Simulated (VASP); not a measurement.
# K (Cmmm) in VASP: single point with PBE

Aim: the single point of K with PBE.

All numbers are computed with VASP 6.6.1; they aren't measurements. Logs are shortened: lines on timing, memory, paths and dates and some standing lists are left out, and cuts for length are marked.

**1. The cell of the first run**

It takes space group Cmmm (No. 65, orthorhombic). The conventional cell has a = 8.929 Å, b = 8.944 Å, c = 11.646 Å, α = 90.00°, β = 90.00°, γ = 90.00°. Within 5.8 Å of K (site symmetry 2) lie 7 K at 4.45 to 4.79 Å.

**2. Single point, PBE (93.01 Å³/atom)**

File INCAR:

```
PREC     = Accurate       # precision mode
ENCUT    = 520            # plane-wave cutoff, eV
EDIFF    = 1E-6           # SCF threshold, eV
ISMEAR   = 0              # smearing method
SIGMA    = 0.1            # smearing width, eV
LREAL    = F              # projectors in reciprocal space
LASPH    = T              # aspherical terms in the spheres
NELM     = 100            # most SCF steps
ALGO     = Fast           # electronic algorithm
ISIF     = 2              # what is computed and relaxed
LWAVE    = F              # write WAVECAR
LCHARG   = F              # write CHGCAR
GGA      = PE             # functional
NBANDS   = 30             # bands
```

File KPOINTS:

```
regular mesh
0
Gamma
  6 6 4
```

File POSCAR:

```
K
1.0
    4.4721878643     -4.4647089847      0.0000000000
    4.4721878643      4.4647089847      0.0000000000
    0.0000000000      0.0000000000     11.6456492809
K
5
Direct
    0.5000000000      0.0000000000      0.3087858463
    0.0000000000      0.5000000000      0.6912141537
    0.0000000000      0.5000000000      0.3087858463
    0.5000000000      0.0000000000      0.6912141537
    0.0000000000      0.0000000000      0.0000000000
```

Potentials or basis: VASP PAW PBE potentials, release 64 (K_sv).

On the command line:

```bash
cat potpaw_PBE.64/K_sv/POTCAR > POTCAR
mpirun -np 1 vasp_std > vasp.out
```

OUTCAR:

```text
PREC = Accurate
   ENCUT = 520
   EDIFF = 1E-6
   ISMEAR = 0
   LREAL = F
   LASPH = T
   NELM = 100
   ISIF = 2
   GGA = PE

 ion  position               nearest neighbor table
   1  0.500  0.000  0.309-
   2  0.000  0.500  0.691-
   3  0.000  0.500  0.309-
   4  0.500  0.000  0.691-
   5  0.000  0.000  0.000-

  LATTYP: Found a base centered orthorhombic cell.
 ALAT       =     8.9294179694
 B/A-ratio  =     1.0016751102
 C/A-ratio  =     1.3041890659

  Lattice vectors:

 A1 = (  -4.4721878643,  -4.4647089847,   0.0000000000)
 A2 = (   4.4721878643,  -4.4647089847,   0.0000000000)
 A3 = (   0.0000000000,   0.0000000000,  11.6456492809)

Analysis of symmetry for initial positions (statically):
=====================================================================
 Subroutine PRICEL returns:
 Original cell was already a primitive cell.

 Routine SETGRP: Setting up the symmetry group for a
 base centered orthorhombic supercell.

 Subroutine GETGRP returns: Found  8 space group operations
 (whereof  8 operations were pure point group operations)
 out of a pool of  8 trial point group operations.

The static configuration has the point symmetry D_2h.

Analysis of symmetry for dynamics (positions and initial velocities):
=====================================================================
 Subroutine PRICEL returns:
 Original cell was already a primitive cell.

 Routine SETGRP: Setting up the symmetry group for a
 base centered orthorhombic supercell.

 Subroutine GETGRP returns: Found  8 space group operations
 (whereof  8 operations were pure point group operations)
 out of a pool of  8 trial point group operations.

The dynamic configuration has the point symmetry D_2h.

 Subroutine INISYM returns: Found  8 space group operations
 (whereof  8 operations are pure point group operations),
 and found     1 'primitive' translations

----------------------------------------------------------------------------------------

                                     Primitive cell

  volume of cell :     465.0578

  direct lattice vectors                    reciprocal lattice vectors
     4.472187864 -4.464708985  0.000000000     0.111802101 -0.111989382  0.000000000
     4.472187864  4.464708985  0.000000000     0.111802101  0.111989382  0.000000000
     0.000000000  0.000000000 11.645649281     0.000000000  0.000000000  0.085868978

  length of vectors
     6.319342577  6.319342577 11.645649281     0.158244531  0.158244531  0.085868978

  position of ions in fractional coordinates (direct lattice)
     0.500000000  0.000000000  0.308785846
     0.000000000  0.500000000  0.691214154
     0.000000000  0.500000000  0.308785846
     0.500000000  0.000000000  0.691214154
     0.000000000  0.000000000  0.000000000

  ion indices of the primitive-cell ions
   primitive index   ion index
                 1           1
                 2           2
                 3           3
                 4           4
                 5           5

----------------------------------------------------------------------------------------

 KPOINTS: regular mesh

Automatic generation of k-mesh.
 Grid dimensions read from file:
 generate k-points for:    6    6    4

 Generating k-lattice:

  Cartesian coordinates                     Fractional coordinates (reciprocal lattice)
     0.018633684 -0.018664897  0.000000000     0.166666667  0.000000000  0.000000000
     0.018633684  0.018664897  0.000000000     0.000000000  0.166666667  0.000000000
     0.000000000  0.000000000  0.021467244     0.000000000  0.000000000  0.250000000

  Length of vectors
     0.026374088  0.026374088  0.021467244

  Shift w.r.t. Gamma in fractional coordinates (k-lattice)
     0.000000000  0.000000000  0.000000000

 Subroutine IBZKPT returns following result:
 ===========================================

 Found     39 irreducible k-points:

 Following reciprocal coordinates:
            Coordinates               Weight
  0.000000  0.000000  0.000000      1.000000
  0.166667  0.000000  0.000000      4.000000
  0.333333 -0.000000  0.000000      4.000000
  0.500000 -0.000000  0.000000      2.000000
  0.166667  0.166667  0.000000      2.000000
  0.333333  0.166667  0.000000      4.000000
[... 16 lines left out ...]
  0.333333  0.333333  0.250000      4.000000
  0.500000  0.333333  0.250000      8.000000
 [... further k-points ...]
   k-points           NKPTS =     39   k-points in BZ     NKDIM =     39   number of bands    NBANDS=     30
   number of dos      NEDOS =    301   number of ions     NIONS =      5
   total plane-waves  NPLWV = 207360
   dimension x,y,z NGX =    48 NGY =   48 NGZ =   90
   dimension x,y,z NGXF=    96 NGYF=   96 NGZF=  180
   ions per type =               5
   NGX,Y,Z   is equivalent  to a cutoff of  12.63, 12.63, 12.85 a.u.
   NGXF,Y,Z  is equivalent  to a cutoff of  25.26, 25.26, 25.70 a.u.
 SYSTEM =  unknown system
   PREC   = accura    normal or accurate (medium, high low for compatibility)
   ISTART =      0    job   : 0-new  1-cont  2-samecut
   ICHARG =      2    charge: 1-file 2-atom 10-const
   ISPIN  =      1    spin polarized calculation?
   LNONCOLLINEAR =      F non collinear calculations
   LSORBIT =      F    spin-orbit coupling
   LASPH  =      T    aspherical Exc in radial PAW
   ENCUT  =  520.0 eV  38.22 Ry    6.18 a.u.  11.75 11.75 21.65*2*pi/ulx,y,z
   NELM   =    100;   NELMIN=  2; NELMDL= -5     # of ELM steps
   EDIFF  = 0.1E-05   stopping-criterion for ELM
   LREAL  =      F    real-space projection
   EDIFFG = 0.1E-04   stopping-criterion for IOM
   NSW    =      0    number of steps for IOM
   IBRION =     -1    ionic relax: 0-MD 1-quasi-New 2-CG
   NFREE  =      0    steps in history (QN), initial steepest desc. (CG)
   ISIF   =      2    stress and relaxation
   ISYM   =      2    0-nonsym 1-usesym 2-fastsym
   POTIM  = 0.5000    time-step for ionic-motion
   TEBEG  =    0.0;   TEEND  =   0.0 temperature during run
   PSTRESS=    0.0 pullay stress
   NELECT =      45.0000    total number of electrons
   NUPDOWN=      -1.0000    fix difference up-down
   EMIN   =  10.00;   EMAX   =-10.00  energy-range for DOS
   EFERMI =   0.00;   METHOD = LEGACY
   ISMEAR =     0;   SIGMA  =   0.10  broadening in eV -4-tet -1-fermi 0-gaus
   EFERMI_NEDOS =   21; number of points for ismear=-14 and -15
   IALGO  =     68    algorithm
   IMIX   =      4    mixing-type and parameters
     AMIX     =   0.40;   BMIX     =  1.00
     AMIX_MAG =   1.60;   BMIX_MAG =  1.00
  volume/ion in A,a.u.               =      93.01       627.67
  Fermi-wavevector in a.u.,A,eV,Ry     =   0.751583  1.420285  7.685610  0.564876
  Thomas-Fermi vector in A             =   1.848597
   LORBIT       =      0    0 simple, 1 ext, 2 COOP (PROOUT), +10 PAW based schemes
   GGA     = PE    functional components
   LHFCALC =     F    Hartree Fock is set to
   AEXX    =    0.0000 exact exchange contribution
   IVDW    =     0    specifies the selected vdW correction
   LEPSILON=     F    determine dielectric tensor
   LRPA    =     F    only Hartree local field effects (RPA)
 non-spin polarized calculation
 RMM-DIIS sequential band-by-band and
 Gauss-broadening in eV      SIGMA  =   0.10
  energy-cutoff  :      520.00
  volume of cell :      465.06
 maximum number of plane-waves:     12571
   NGX = 23   NGY = 23   NGZ = 43

 number of electron      44.9999990 magnetization

 Free energy of the ion-electron system (eV)
  ---------------------------------------------------
  ext. energy  EPLUGINS =         0.00000000
  ---------------------------------------------------
  free energy    TOTEN  =        -4.65759967 eV

  energy without entropy =       -4.62914019  energy(sigma->0) =       -4.64336993

 E-fermi :  -0.5188     XC(G=0):  -5.0710

 val. band max:       -0.5192564683   @ k =   0.3333   0.3333   0.0000
 cond. band min:      -0.5162502464   @ k =  -0.3333   0.3333   0.0000
 fundamental gap:      0.0030062219
 Fermi energy:        -0.5188093516

 k-point     1 :       0.0000    0.0000    0.0000
  band No.  band energies     occupation
      1     -32.9188      2.00000
      2     -32.9174      2.00000
      3     -32.9137      2.00000
      4     -32.9125      2.00000
      5     -32.9120      2.00000
      6     -16.4203      2.00000
[... 22 lines left out ...]
     29       1.5178      0.00000
     30       1.7997      0.00000

 k-point     2 :       0.1667    0.0000    0.0000
  band No.  band energies     occupation
      1     -32.9185      2.00000
      2     -32.9170      2.00000
      3     -32.9141      2.00000
      4     -32.9128      2.00000
      5     -32.9120      2.00000
      6     -16.4183      2.00000
[... 22 lines left out ...]
     29       1.5758      0.00000
     30       1.8384      0.00000

 k-point     3 :       0.3333   -0.0000    0.0000
  band No.  band energies     occupation
      1     -32.9175      2.00000
      2     -32.9161      2.00000
      3     -32.9150      2.00000
      4     -32.9137      2.00000
      5     -32.9120      2.00000
      6     -16.4173      2.00000
[... 22 lines left out ...]
     29       1.7788      0.00000
     30       2.0093      0.00000

 k-point     4 :       0.5000   -0.0000    0.0000
  band No.  band energies     occupation
      1     -32.9163      2.00000
      2     -32.9162      2.00000
      3     -32.9149      2.00000
      4     -32.9149      2.00000
      5     -32.9120      2.00000
      6     -16.4168      2.00000
[... 22 lines left out ...]
     29       1.8344      0.00000
     30       1.9313      0.00000

 k-point     5 :       0.1667    0.1667    0.0000
  band No.  band energies     occupation
      1     -32.9182      2.00000
      2     -32.9168      2.00000
      3     -32.9143      2.00000
      4     -32.9131      2.00000
      5     -32.9120      2.00000
      6     -16.4219      2.00000
[... 22 lines left out ...]
     29       1.3626      0.00000
     30       1.5872      0.00000
[... 526 lines left out ...]
     29       1.2792      0.00000
     30       1.6941      0.00000

 k-point    22 :      -0.1667    0.1667    0.2500
  band No.  band energies     occupation
      1     -32.9181      2.00000
      2     -32.9168      2.00000
      3     -32.9144      2.00000
      4     -32.9131      2.00000
      5     -32.9120      2.00000
      6     -16.4207      2.00000
[... 22 lines left out ...]
     29       1.4756      0.00000
     30       1.7169      0.00000

 k-point    23 :       0.3333    0.3333    0.2500
  band No.  band energies     occupation
      1     -32.9169      2.00000
      2     -32.9156      2.00000
      3     -32.9156      2.00000
      4     -32.9143      2.00000
      5     -32.9121      2.00000
      6     -16.4257      2.00000
[... 22 lines left out ...]
     29       1.0827      0.00000
     30       1.3345      0.00000

 k-point    24 :       0.5000    0.3333    0.2500
  band No.  band energies     occupation
      1     -32.9162      2.00000
      2     -32.9162      2.00000
      3     -32.9149      2.00000
      4     -32.9149      2.00000
      5     -32.9121      2.00000
      6     -16.4258      2.00000
[... 22 lines left out ...]
     29       0.7124      0.00000
     30       0.9014      0.00000

 [... further k-points ...]
[... 5 lines left out ...]
  --------------------------------------------------------------------------------------
  -------------------------------------------------------------------------------------
  Total       -0.6448548     -0.6237544     -0.6062825      0.0000000      0.0000000      0.0000000
  in kB       -2.2215987     -2.1489053     -2.0887126      0.0000000      0.0000000      0.0000000
  external PRESSURE =      -2.1530722 kB  Pullay stress =       0.0000000 kB

 VOLUME and BASIS-vectors are now :
 -----------------------------------------------------------------------------
  energy-cutoff  :      520.00
  volume of cell :      465.06
      direct lattice vectors                 reciprocal lattice vectors
     4.472187864 -4.464708985  0.000000000     0.111802101 -0.111989382  0.000000000
     4.472187864  4.464708985  0.000000000     0.111802101  0.111989382  0.000000000
     0.000000000  0.000000000 11.645649281     0.000000000  0.000000000  0.085868978

 POSITION                                       TOTAL-FORCE (eV/Angst)
 -----------------------------------------------------------------------------------
      2.23609     -2.23235      3.59601        -0.000000      0.000000     -0.002653
      2.23609      2.23235      8.04964         0.000000      0.000000      0.002653
      2.23609      2.23235      3.59601        -0.000000     -0.000000     -0.002653
      2.23609     -2.23235      8.04964        -0.000000      0.000000      0.002653
      0.00000      0.00000      0.00000         0.000000      0.000000     -0.000000
 -----------------------------------------------------------------------------------
    total drift:                                0.000000     -0.000000     -0.000000

  FREE ENERGIE OF THE ION-ELECTRON SYSTEM (eV)
  ---------------------------------------------------
  free  energy   TOTEN  =        -4.6575996723 eV

  energy  without entropy=       -4.6291401863  energy(sigma->0) =       -4.64336993
```

Run time: 13 min. Hardware: 1 thread of Intel Xeon Platinum 8259CL at 2.50GHz (Skylake/Cascade Lake), shared host; peak memory 0.69 GiB.

Results:

```yaml
Free_energy: -4.6576 eV
Pressure: -0.2 GPa
Band_gap_on_the_k_mesh: zero (an odd number of electrons rules out a gap without spin polarisation)
```

Forces in eV/Å, atoms in the order of the input:
```
K    0.000  0.000 -0.003
K    0.000  0.000  0.003
K    0.000  0.000 -0.003
K    0.000  0.000  0.003
K    0.000  0.000  0.000
```
